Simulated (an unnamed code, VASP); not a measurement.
## Two plane-wave programs on Te

Contents of INCAR:

```
SYSTEM = Te
  ALGO = Normal
  EDIFF = 1E-7
  ENCUT = 520
  GGA = PE
  ISIF = 2
  ISMEAR = 0
  LASPH = .True.
  LCHARG = .False.
  LREAL = .False.
  LWAVE = .False.
  NBANDS = 20
  NELM = 60
  PREC = Accurate
  SIGMA = 0.1
```

The input KPOINTS:

```
k-points
0
Gamma
  6 6 2
  0 0 0
```

The input POSCAR:

```
Te
1.0
    3.3992688919     -2.2466566970      0.0000000000
    3.3992688919      2.2466566970      0.0000000000
    0.0000000000      0.0000000000      9.1646725742
Te
4
Direct
    0.8500000000      0.1500000000      0.1170000000
    0.6500000000      0.3500000000      0.6170000000
    0.1500000000      0.8500000000      0.8830000000
    0.3500000000      0.6500000000      0.3830000000
```

Input for the unnamed code:

```yaml
crystal:
  lattice:
    - [3.3992688919, -2.246656697, 0.0]
    - [3.3992688919, 2.246656697, 0.0]
    - [0.0, 0.0, 9.1646725742]
  atoms:
    - { symbol: Te, position: [0.85, 0.15, 0.117] }
    - { symbol: Te, position: [0.65, 0.35, 0.617] }
    - { symbol: Te, position: [0.15, 0.85, 0.883] }
    - { symbol: Te, position: [0.35, 0.65, 0.383] }
basis:
  ecutwfc: 420
kpoints:
  mp_grid: { grid: [6, 6, 2] }
hamiltonian:
  xc: pbe
scf:
  occupations: { method: gaussian, width: 0.1 }
  lower_state_search: "off"
output:
  forces: true
  stress: true
  eigenvalues: true
```

Alike in both runs: task single point; functional PBE; k mesh 6 × 6 × 2; occupations gaussian, width 0.1 eV; no spin polarisation.

```csv
,VASP,unnamed code
version,VASP 6.6.1,unnamed code
potentials or method,"VASP PAW PBE potentials, release 64 (Te)","scalar-relativistic, plane waves, PAW"
plane-wave cutoff (eV),520,420
valence electrons in the cell,24,64
```

VASP gave:

```
gap on the k mesh at the Fermi level (eV)                     : none
pressure (GPa)                                                : 3.8
traceless stress, the component that is largest in VASP (GPa) : 4.53
rms of the force components (eV/Å)                            : 1.149
```

Task: Estimate the unnamed code's values.

Result: gap on the k mesh at the Fermi level (eV): none; pressure (GPa): 3.8; traceless stress, the component that is largest in VASP (GPa): 4.44; rms of the force components (eV/Å): 1.121.

Atom by atom the forces differ by 0.029 eV/Å (rms over components). A gap of «none» marks a metal or a gap that the smearing closes. VASP's potentials hold 24 valence electrons a cell and the unnamed code's 64, so a difference there can come from the potentials and not from the codes.

Spin-orbit coupling is off throughout.
